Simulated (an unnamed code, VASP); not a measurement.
# CaB6: VASP beside the unnamed code

File INCAR:

```
SYSTEM = CaB6
  ALGO = Normal
  EDIFF = 1E-6
  EDIFFG = -0.01
  ENCUT = 600
  GGA = PE
  IBRION = 2
  ISIF = 3
  ISMEAR = 0
  LASPH = .TRUE.
  LCHARG = .FALSE.
  LREAL = .FALSE.
  LWAVE = .FALSE.
  NELM = 60
  NSW = 100
  PREC = Accurate
  SIGMA = 0.01
```

The input KPOINTS:

```
k-points
0
G
  8 8 8
  0 0 0
```

POSCAR

```
CaB6
1.0
    4.1384418300      0.0000000000      0.0000000000
    0.0000000000      4.1384418300      0.0000000000
    0.0000000000      0.0000000000      4.1384418300
Ca B
1 6
Direct
    0.0000000000      0.0000000000      0.0000000000
    0.2016845100      0.5000000000      0.5000000000
    0.5000000000      0.5000000000      0.7983154900
    0.5000000000      0.5000000000      0.2016845100
    0.5000000000      0.2016845100      0.5000000000
    0.5000000000      0.7983154900      0.5000000000
    0.7983154900      0.5000000000      0.5000000000
```

Input for the unnamed code:

```yaml
crystal:
  lattice:
    - [4.13844183, 0.0, 0.0]
    - [0.0, 4.13844183, 0.0]
    - [0.0, 0.0, 4.13844183]
  atoms:
    - { symbol: Ca, position: [0.0, 0.0, 0.0] }
    - { symbol: B, position: [0.20168451, 0.5, 0.5] }
    - { symbol: B, position: [0.5, 0.5, 0.79831549] }
    - { symbol: B, position: [0.5, 0.5, 0.20168451] }
    - { symbol: B, position: [0.5, 0.20168451, 0.5] }
    - { symbol: B, position: [0.5, 0.79831549, 0.5] }
    - { symbol: B, position: [0.79831549, 0.5, 0.5] }
basis:
  ecutwfc: 420
kpoints:
  mp_grid: { grid: [8, 8, 8] }
hamiltonian:
  xc: pbe
scf:
  occupations: { method: gaussian, width: 0.01 }
output:
  forces: true
  stress: true
  eigenvalues: true
relax:
  adjacent_minimum: "off"
  f_tol: 0.01
  max_steps: 80
  cell: { stress_tol: 0.05 }
```

Alike in both runs: task relaxation of cell and atoms; functional PBE; k mesh 8 × 8 × 8; occupations gaussian, width 0.01 eV; no spin polarisation.

|  | VASP | unnamed code |
| --- | --- | --- |
| version | VASP 6.6.1 | unnamed code |
| potentials or method | VASP PAW PBE potentials, release 64 (Ca_sv, B) | scalar-relativistic, plane waves, PAW |
| plane-wave cutoff (eV) | 600 | 420 |
| valence electrons in the cell | 28 | 28 |

```csv
,VASP,unnamed code,unnamed code less VASP
"gap on the k mesh at the Fermi level, each at its own relaxed structure (eV)",0.07,0.07,0.000
relaxed volume (Å³/atom),10.20,10.19,-0.007
relaxed length of the cell vector where the two differ most in proportion (Å),4.149,4.148,-0.0010
```

How long it took:

|  | VASP | unnamed code |
| --- | --- | --- |
| wall time | not given | 12 s |
| run on | 1 core | 1 thread |
| processor | Intel Xeon Platinum 8259CL (Skylake/Cascade Lake) | Arm Neoverse V1 |
| launch command | `mpirun -np 1 vasp_std > vasp.out` | `dft run input.yaml --threads 1 --pin off --max-ram 2560MiB --backend cpu --events-out ev --progress --plain --runs-dir out` |

Each time is that of a single run on a host shared with other jobs, which can slow it. The unnamed code's time covers its whole relaxation, of 4 steps. The unnamed code was a development build.
